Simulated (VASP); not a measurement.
Ho2Sb2N: single point with PBE

Ho2Sb2N:

```xyz
5
Lattice="-2.9731 2.9731 3.8161 2.9731 -2.9731 3.8161 2.9731 2.9731 -3.8161" Properties=species:S:1:pos:R:3 pbc="T T T"
Ho    0.0000    2.9731    1.9080
Ho    2.9731    0.0000    1.9080
Sb    0.0000    0.0000    2.1845
Sb    0.0000    0.0000    5.4477
N     0.0000    0.0000    0.0000
```

The cell was generated, and may not be a known phase.

| Quantity | Value |
| --- | --- |
| Program | VASP 6.6.1 |
| Task | single point |
| Functional | PBE |
| Potentials or basis | VASP PAW PBE potentials, release 64 (Ho_3, Sb, N), 4f in core |
| Cutoff | 600 eV |
| k mesh | 5 × 5 × 5 |
| Occupations | gaussian, width 0.2 eV |
| Spin | no spin polarisation |

The pressure is 0.3 GPa, the largest force is 0.039 eV/Å and the band gap on the k mesh is zero (an odd number of electrons rules out a gap without spin polarisation).

Forces in eV/Å, atoms in the order of the input:
```
Ho   0.000  0.000  0.000
Ho   0.000  0.000  0.000
Sb   0.000  0.000  0.039
Sb   0.000  0.000 -0.039
N    0.000  0.000  0.000
```

Stress tensor (GPa, compression positive):
```
 0.59  0.00  0.00
 0.00  0.59  0.00
 0.00  0.00 -0.22
```

Levels at points of the mesh, in eV from the Fermi level:
```
           k point  band 13  band 14  band 15  band 16  band 17  band 18  band 19  band 20  band 21  band 22
(0.00, 0.00, 0.00)    -1.45    -1.45    -1.13    -1.10    -1.10    -0.32     0.02     2.11     3.02     3.20
```

Run time: 66 s on 1 thread of Intel(R) Xeon(R) 6975P-C (Granite Rapids), with other jobs on the host, peak memory 0.36 GiB.

Caveat: spin-orbit coupling is left out, which moves the levels of the heavy elements; the 4f electrons are frozen in the core, so they carry no moment and show no levels; an odd number of electrons without spin polarisation forces a metal; a magnetic or distorted state may lie lower; the run has no spin polarisation. Spin polarisation is off, so any magnetic state and its effect on volume and gap are missing.
